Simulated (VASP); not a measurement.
GaSb, 2 atoms in the cell. The structure is cubic, space group F-43m (No. 216). Conventional cell: a = 6.137 Å, b = 6.137 Å, c = 6.137 Å, α = 90.00°, β = 90.00°, γ = 90.00°. Ga (site symmetry -43m) has 4 Sb at 2.66 Å within 3.5 Å. Sb (site symmetry -43m) has 4 Ga at 2.66 Å within 3.5 Å. 

```yaml
Program: VASP 6.6.1
Task: relaxation of cell and atoms
Functional: RPBE
Potentials_or_basis: VASP PAW PBE potentials, release 64 (Ga_d, Sb)
Cutoff: 500 eV
k_mesh: 8 × 8 × 8
Occupations: gaussian, width 0.01 eV
Spin: no spin polarisation
Dipole_correction: no
Further_INCAR_settings: ALGO = Normal; EDIFF = 1e-07; IBRION = 2; EDIFFG = -0.002; NSW = 100; ISIF = 3
```

Potentials or basis: VASP PAW PBE potentials, release 64 (Ga_d, Sb).

The run is started by

```console
$ cat potpaw_PBE.64/Ga_d/POTCAR potpaw_PBE.64/Sb/POTCAR > POTCAR
$ mpirun -np 1 vasp_std > vasp.out
```

Hardware: 1 thread of Intel Xeon 8481C, with other jobs on the host.

Task: Estimate the wall time of this run.

Result: It took 40 s on 1 thread of Intel Xeon 8481C, on a shared host, peak memory 0.2 GiB. Counts: scf iterations 34, k points 29, ion steps 3.
